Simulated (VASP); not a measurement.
Write the native input for VASP 6.6.1 that does the following.

- Task: single point
- Functional: LDA
- Potentials or basis: VASP PAW LDA potentials, release 64 (Hg)
- Cutoff: 500 eV
- k mesh: 19 × 19 × 19
- Occupations: fermi-dirac, width 0.08 eV
- Spin: no spin polarisation
- Dipole correction: no
- Further INCAR settings: ALGO = Normal; EDIFF = 1e-06; NBANDS = 12

The structure of Hg lies in POSCAR:

```
Hg
1.0
   -1.7793547581      1.7793547581      1.7793547581
    1.7793547581     -1.7793547581      1.7793547581
    1.7793547581      1.7793547581     -1.7793547581
Hg
1
Direct
    0.0000000000      0.0000000000      0.0000000000
```

The input as run:

INCAR

```
SYSTEM = Hg
PREC     = Accurate       ! precision mode
ENCUT    = 500            ! plane-wave cutoff, eV
EDIFF    = 1E-6           ! SCF threshold, eV
ISMEAR   = -1             ! smearing method
SIGMA    = 0.08           ! smearing width, eV
LREAL    = .False.        ! projectors in reciprocal space
LASPH    = .True.         ! aspherical terms in the spheres
NELM     = 120            ! most SCF steps
ALGO     = Normal         ! electronic algorithm
ISIF     = 2              ! what is computed and relaxed
LWAVE    = .False.        ! write WAVECAR
LCHARG   = .False.        ! write CHGCAR
GGA      = CA             ! functional
NBANDS   = 12             ! bands
GGA_COMPAT= .False.
```

KPOINTS

```
regular mesh
0
Gamma
  19 19 19
  0 0 0
```

Potentials or basis: VASP PAW LDA potentials, release 64 (Hg).

Launch:

```console
$ cat potpaw_LDA.64/Hg/POTCAR > POTCAR
$ mpirun -np 1 vasp_std > vasp.out
```

Results of the run:

| Property | Result |
| --- | --- |
| Pressure | 0.6 GPa |
| Band gap on the k mesh | zero (bands 6 and 7 overlap by 3.86 eV) |

Caveat: spin-orbit coupling is left out, which moves the levels of the heavy elements.

It took 19 s on 1 thread of Intel(R) Xeon(R) Processor (Emerald Rapids), with other jobs on the host, peak memory 0.17 GiB.
